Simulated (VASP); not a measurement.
# CeO (Pm-3m) in VASP: notebook, part 2 of 2

VASP 6.6.1. The steps go on from the part before.

## 4. Single point, PBE+U, collinear spin, ferromagnetic start

INCAR

```
PREC = Accurate
ENCUT = 600
EDIFF = 1E-6
ISMEAR = 0
SIGMA = 0.05
LREAL = F
LASPH = T
NELM = 200
ALGO = Normal
ISIF = 2
LWAVE = F
LCHARG = T
ISPIN = 2
MAGMOM = 1.04 0
LORBIT = 11
LMAXMIX = 6
LDAU = T
LDAUTYPE = 1
LDAUL = 3 -1
LDAUU = 4 0
LDAUJ = 0.5 0
LDAUPRINT = 1
GGA = PE
LELF = T
LVHAR = T
NBANDS = 20
GGA_COMPAT = F
```

KPOINTS

```
Automatic mesh
0
Gamma
  7 7 7
```

POSCAR

```
CeO
1.0
    2.8880971600      0.0000000000      0.0000000000
    0.0000000000      2.8880971600      0.0000000000
    0.0000000000      0.0000000000      2.8880971600
Ce O
1 1
Direct
    0.0000000000      0.0000000000      0.0000000000
    0.5000000000      0.5000000000      0.5000000000
```

Run with:

```console
$ cat potpaw_PBE.64/Ce/POTCAR potpaw_PBE.64/O/POTCAR > POTCAR
$ mpirun -np 1 vasp_std > vasp.out
```

Wall time 41 s (1 thread of AMD EPYC 7R43 (Zen 3), shared host); peak memory 0.13 GiB.

It converged, with:

```yaml
Free_energy: -13.0436 eV
Pressure: 51.6 GPa
Net_moment: 0.99 μB per cell
Site_moments: Ce +0.95; O -0.02 μB
Valence_electrons_inside_the_program's_atomic_spheres: Ce 10.32; O 5.05
```

Levels at points of the mesh, in eV from the Fermi level:
Spin up:
```
           k point  band 8  band 9  band 10  band 11  band 12  band 13
(0.00, 0.00, 0.00)   -4.60   -3.60    -3.60     1.06     1.06     1.06
```
Spin down:
```tsv
k point	band 7	band 8	band 9	band 10	band 11	band 12
(0.00, 0.00, 0.00)	-4.51	-4.51	-3.15	-3.15	1.47	1.47
```

Eigenvalues of the final occupation matrices:
| site | spin | trace | eigenvalues |
| --- | --- | --- | --- |
| site 1 f | 1 | 0.97 | 0.01 0.01 0.01 0.04 0.29 0.29 0.29 |
| site 1 f | 2 | 0.17 | 0.01 0.01 0.01 0.03 0.03 0.03 0.04 |

Caveat: the magnetic or orbital state may not be the lowest; the cell stands under pressure; spin-orbit coupling is left out, which moves the levels of the heavy elements. The state reached can hang on the start; a lower one may exist.

## 5. Single point, PBE+U, collinear spin, ferromagnetic start

INCAR

```
ALGO = Normal
EDIFF = 1E-6
ENCUT = 600
GGA = PE
GGA_COMPAT = F
ISIF = 2
ISMEAR = 0
ISPIN = 2
LASPH = T
LCHARG = T
LDAU = T
LDAUJ = 0.5 0
LDAUL = 3 -1
LDAUPRINT = 1
LDAUTYPE = 1
LDAUU = 4 0
LELF = T
LMAXMIX = 6
LORBIT = 11
LREAL = F
LVHAR = T
LWAVE = F
MAGMOM = 1.02 0
NBANDS = 20
NELM = 200
PREC = Accurate
SIGMA = 0.05
```

KPOINTS

```
k-points
0
Gamma
  7 7 7
```

POSCAR is that of step 4.

Potentials or basis: VASP PAW PBE potentials, release 64 (Ce, O).

Run with:

```console
$ cat potpaw_PBE.64/Ce/POTCAR potpaw_PBE.64/O/POTCAR > POTCAR
$ mpirun -np 1 vasp_std > vasp.out
```

OUTCAR:

```text
EDIFF = 1E-6
   ENCUT = 600
   GGA = PE
   ISIF = 2
   ISMEAR = 0
   ISPIN = 2
   LASPH = T
   LORBIT = 11
   LREAL = F
   NELM = 200
   PREC = Accurate

 ion  position               nearest neighbor table
   1  0.000  0.000  0.000-   2 2.50   2 2.50   2 2.50   2 2.50   2 2.50   2 2.50   2 2.50   2 2.50

   2  0.500  0.500  0.500-   1 2.50   1 2.50   1 2.50   1 2.50   1 2.50   1 2.50   1 2.50   1 2.50

  LATTYP: Found a simple cubic cell.
 ALAT       =     2.8880971600

  Lattice vectors:

 A1 = (   2.8880971600,   0.0000000000,   0.0000000000)
 A2 = (   0.0000000000,   2.8880971600,   0.0000000000)
 A3 = (   0.0000000000,   0.0000000000,   2.8880971600)

Analysis of symmetry for initial positions (statically):
=====================================================================
 Subroutine PRICEL returns:
 Original cell was already a primitive cell.

 Routine SETGRP: Setting up the symmetry group for a
 simple cubic supercell.

 Subroutine GETGRP returns: Found 48 space group operations
 (whereof 48 operations were pure point group operations)
 out of a pool of 48 trial point group operations.

The static configuration has the point symmetry O_h .

Analysis of symmetry for dynamics (positions and initial velocities):
=====================================================================
 Subroutine PRICEL returns:
 Original cell was already a primitive cell.

 Routine SETGRP: Setting up the symmetry group for a
 simple cubic supercell.

 Subroutine GETGRP returns: Found 48 space group operations
 (whereof 48 operations were pure point group operations)
 out of a pool of 48 trial point group operations.

The dynamic configuration has the point symmetry O_h .

Analysis of structural, dynamic, and magnetic symmetry:
=====================================================================
 Subroutine PRICEL returns:
 Original cell was already a primitive cell.

 Routine SETGRP: Setting up the symmetry group for a
 simple cubic supercell.

 Subroutine GETGRP returns: Found 48 space group operations
 (whereof 48 operations were pure point group operations)
 out of a pool of 48 trial point group operations.
[... 167 lines left out ...]
  o =  0.0137  v =  0.0000  0.0000  0.0000  0.0000  0.0000  0.0000  0.0000  0.0030  0.0000 -0.0039  0.0000  0.0003  1.0000  0.0002      0.0000  0.0000  0.0000  0.0000  0.0000  0.0000  0.0000  0.0000  0.0000  0.0000  0.0000  0.0000  0.0000  0.0000
  o =  0.0146  v = -0.6118  0.0000  0.7898 -0.0000 -0.0340  0.0042 -0.0263  0.0000  0.0000  0.0000  0.0000  0.0000  0.0000  0.0000      0.0000  0.0000  0.0000  0.0000  0.0000  0.0000  0.0000  0.0000  0.0000  0.0000  0.0000  0.0000  0.0000  0.0000
  o =  0.0146  v =  0.0263  0.0000 -0.0339 -0.0000 -0.7895 -0.0279 -0.6116  0.0000  0.0000  0.0000  0.0000  0.0000  0.0000  0.0000      0.0000  0.0000  0.0000  0.0000  0.0000  0.0000  0.0000  0.0000  0.0000  0.0000  0.0000  0.0000  0.0000  0.0000
  o =  0.0146  v = -0.0033 -0.0000  0.0042 -0.0000  0.0219 -0.9996  0.0169  0.0000  0.0000  0.0000  0.0000  0.0000  0.0000  0.0000      0.0000  0.0000  0.0000  0.0000  0.0000  0.0000  0.0000  0.0000  0.0000  0.0000  0.0000  0.0000  0.0000  0.0000
  o =  0.0307  v =  0.0000  0.0000  0.0000  0.0000  0.0000  0.0000  0.0000  0.0072  0.0000  0.0056  0.0168  0.6123 -0.0000 -0.7904      0.0000  0.0000  0.0000  0.0000  0.0000  0.0000  0.0000  0.0000  0.0000  0.0000  0.0000  0.0000  0.0000  0.0000
  o =  0.0307  v =  0.0000  0.0000  0.0000  0.0000  0.0000  0.0000  0.0000  0.7905  0.0000  0.6123 -0.0146 -0.0054 -0.0000  0.0070      0.0000  0.0000  0.0000  0.0000  0.0000  0.0000  0.0000  0.0000  0.0000  0.0000  0.0000  0.0000  0.0000  0.0000
  o =  0.0307  v =  0.0000  0.0000  0.0000  0.0000  0.0000  0.0000  0.0000  0.0114  0.0000  0.0089  0.9998 -0.0104 -0.0000  0.0134      0.0000  0.0000  0.0000  0.0000  0.0000  0.0000  0.0000  0.0000  0.0000  0.0000  0.0000  0.0000  0.0000  0.0000
  o =  0.0360  v =  0.0000  0.0000  0.0000  0.0000  0.0000  0.0000  0.0000 -0.0000  1.0000 -0.0000 -0.0000 -0.0000 -0.0000  0.0000      0.0000  0.0000  0.0000  0.0000  0.0000  0.0000  0.0000  0.0000  0.0000  0.0000  0.0000  0.0000  0.0000  0.0000
  o =  0.0408  v =  0.0000 -1.0000  0.0000  0.0000 -0.0000  0.0000 -0.0000  0.0000  0.0000  0.0000  0.0000  0.0000  0.0000  0.0000      0.0000  0.0000  0.0000  0.0000  0.0000  0.0000  0.0000  0.0000  0.0000  0.0000  0.0000  0.0000  0.0000  0.0000
  o =  0.2939  v =  0.7906 -0.0000  0.6124  0.0000 -0.0000 -0.0000  0.0000  0.0000  0.0000  0.0000  0.0000  0.0000  0.0000  0.0000      0.0000  0.0000  0.0000  0.0000  0.0000  0.0000  0.0000  0.0000  0.0000  0.0000  0.0000  0.0000  0.0000  0.0000
  o =  0.2939  v =  0.0000  0.0000  0.0000 -0.1948  0.6006 -0.0000 -0.7754  0.0000  0.0000  0.0000  0.0000  0.0000  0.0000  0.0000      0.0000  0.0000  0.0000  0.0000  0.0000  0.0000  0.0000  0.0000  0.0000  0.0000  0.0000  0.0000  0.0000  0.0000
  o =  0.2939  v = -0.0000 -0.0000  0.0000  0.9808  0.1193 -0.0000 -0.1540  0.0000  0.0000  0.0000  0.0000  0.0000  0.0000  0.0000      0.0000  0.0000  0.0000  0.0000  0.0000  0.0000  0.0000  0.0000  0.0000  0.0000  0.0000  0.0000  0.0000  0.0000

 number of electron      17.9999998 magnetization       0.9862393

 Free energy of the ion-electron system (eV)
  ---------------------------------------------------
  ext. energy  EPLUGINS =         0.00000000
  ---------------------------------------------------
  free energy    TOTEN  =       -13.04362086 eV

  energy without entropy =      -13.04121641  energy(sigma->0) =      -13.04241864

 E-fermi :  13.8749     XC(G=0): -13.2378

 val. band max:       13.8724993020   @ k =   0.2857   0.2857   0.2857
 cond. band min:      13.9066136895   @ k =   0.2857   0.2857   0.2857
 fundamental gap:      0.0341143875
 Fermi energy:        13.8748988557

 spin component 1

 k-point     1 :       0.0000    0.0000    0.0000
  band No.  band energies     occupation
      1     -22.9072      1.00000
      2      -6.7277      1.00000
      3      -3.2734      1.00000
      4      -3.2734      1.00000
      5      -3.2734      1.00000
      6       9.2792      1.00000
[... 436 lines left out ...]
      6       4.8256      1.00000
[... 12 lines left out ...]
     19      25.0870      0.00000
     20      25.0870      0.00000
 Fermi energy:        13.8748988557

 spin component 2

 k-point     1 :       0.0000    0.0000    0.0000
  band No.  band energies     occupation
      1     -22.4763      1.00000
      2      -6.7253      1.00000
      3      -2.9027      1.00000
      4      -2.9027      1.00000
      5      -2.9027      1.00000
      6       9.3631      1.00000
[... 449 lines left out ...]
     19      25.5864      0.00000
     20      25.5864      0.00000

------------------------ aborting loop because EDIFF is reached ----------------------------------------

  FORCE on cell =-STRESS in cart. coord.  units (eV):
  Direction    XX          YY          ZZ          XY          YZ          ZX
  --------------------------------------------------------------------------------------
  -------------------------------------------------------------------------------------
  Total        7.7600883      7.7600883      7.7600883     -0.0000000      0.0000000      0.0000000
  in kB      516.1094946    516.1094946    516.1094946     -0.0000000      0.0000000      0.0000000
  external PRESSURE =     516.1094946 kB  Pullay stress =       0.0000000 kB

 VOLUME and BASIS-vectors are now :
 -----------------------------------------------------------------------------
  energy-cutoff  :      600.00
  volume of cell :       24.09
      direct lattice vectors                 reciprocal lattice vectors
     2.888097160  0.000000000  0.000000000     0.346248739  0.000000000  0.000000000
     0.000000000  2.888097160  0.000000000     0.000000000  0.346248739  0.000000000
     0.000000000  0.000000000  2.888097160     0.000000000  0.000000000  0.346248739

 POSITION                                       TOTAL-FORCE (eV/Angst)
 -----------------------------------------------------------------------------------
      0.00000      0.00000      0.00000         0.000000      0.000000      0.000000
      1.44405      1.44405      1.44405         0.000000      0.000000      0.000000
 -----------------------------------------------------------------------------------
    total drift:                                0.000000      0.000000     -0.000000

  FREE ENERGIE OF THE ION-ELECTRON SYSTEM (eV)
  ---------------------------------------------------
  free  energy   TOTEN  =       -13.0436208632 eV

  energy  without entropy=      -13.0412164127  energy(sigma->0) =      -13.04241864

 total charge

# of ion       s       p       d       f       tot
--------------------------------------------------
    1        2.031   5.702   1.459   1.123  10.316
    2        1.566   3.482   0.000   0.000   5.048
--------------------------------------------------
tot          3.597   9.185   1.459   1.123  15.364

 magnetization (x)

# of ion       s       p       d       f       tot
--------------------------------------------------
    1        0.004   0.002   0.153   0.794   0.952
    2        0.006  -0.024   0.000   0.000  -0.018
--------------------------------------------------
tot          0.009  -0.022   0.153   0.794   0.934
```

It took 37 s on 1 thread of AMD EPYC 7R43 (Zen 3), shared host; peak memory 0.14 GiB.

What came out:

- Free energy: -13.0436 eV
- Pressure: 51.6 GPa
- Net moment: 0.99 μB per cell
- Site moments: Ce +0.95; O -0.02 μB
- Valence electrons inside the program's atomic spheres: Ce 10.32; O 5.05

Eigenvalues of the final occupation matrices:
```tsv
site	spin	trace	eigenvalues
site 1 f	1	0.97	0.01 0.01 0.01 0.04 0.29 0.29 0.29
site 1 f	2	0.17	0.01 0.01 0.01 0.03 0.03 0.03 0.04
```

Caveat: the magnetic or orbital state may not be the lowest; the cell stands under pressure; spin-orbit coupling is left out, which moves the levels of the heavy elements. The state reached can hang on the start; a lower one may exist.

## 6. Single point, PBE+U, collinear spin, ferromagnetic start

INCAR

```
SYSTEM = CeO
  PREC = Accurate
  ENCUT = 600
  EDIFF = 1E-6
  ISMEAR = 0
  SIGMA = 0.05
  LREAL = .False.
  LASPH = .True.
  NELM = 200
  ALGO = Normal
  ISIF = 2
  LWAVE = .False.
  LCHARG = .False.
  ISPIN = 2
  MAGMOM = 1.02 0
  LORBIT = 11
  LMAXMIX = 6
  LDAU = .True.
  LDAUTYPE = 1
  LDAUL = 3 -1
  LDAUU = 4 0
  LDAUJ = 0.5 0
  LDAUPRINT = 1
  GGA = PE
  NBANDS = 20
  GGA_COMPAT = .False.
```

KPOINTS

```
regular mesh
0
Gamma
  7 7 7
  0 0 0
```

POSCAR is that of step 5.

Potentials or basis: VASP PAW PBE potentials, release 64 (Ce, O).

Run with:

```console
$ cat potpaw_PBE.64/Ce/POTCAR potpaw_PBE.64/O/POTCAR > POTCAR
$ mpirun -np 1 vasp_std > vasp.out
```

Run time: 37 s. Hardware: 1 thread of AMD EPYC 7R43 (Zen 3), shared host; peak memory 0.14 GiB.

The run converged. Its results:

| Property | Result |
| --- | --- |
| Free energy | -13.0436 eV |
| Pressure | 51.6 GPa |
| Net moment | 0.99 μB per cell |
| Site moments | Ce +0.95; O -0.02 μB |
| Valence electrons inside the program's atomic spheres | Ce 10.32; O 5.05 |

Levels at points of the mesh, in eV from the Fermi level:
Spin up:
| k point | band 6 | band 7 | band 8 | band 9 | band 10 | band 11 | band 12 | band 13 | band 14 | band 15 |
| --- | --- | --- | --- | --- | --- | --- | --- | --- | --- | --- |
| (0.00, 0.00, 0.00) | -4.60 | -4.60 | -4.60 | -3.60 | -3.60 | 1.06 | 1.06 | 1.06 | 1.20 | 1.20 |
Spin down:
| k point | band 5 | band 6 | band 7 | band 8 | band 9 | band 10 | band 11 | band 12 | band 13 | band 14 |
| --- | --- | --- | --- | --- | --- | --- | --- | --- | --- | --- |
| (0.00, 0.00, 0.00) | -16.78 | -4.51 | -4.51 | -4.51 | -3.15 | -3.15 | 1.47 | 1.47 | 1.47 | 2.02 |

Eigenvalues of the final occupation matrices:
| site | spin | trace | eigenvalues |
| --- | --- | --- | --- |
| site 1 f | 1 | 0.97 | 0.01 0.01 0.01 0.04 0.29 0.29 0.29 |
| site 1 f | 2 | 0.17 | 0.01 0.01 0.01 0.03 0.03 0.03 0.04 |

Caveat: the magnetic or orbital state may not be the lowest; the cell stands under pressure; spin-orbit coupling is left out, which moves the levels of the heavy elements. The state reached can hang on the start; a lower one may exist.
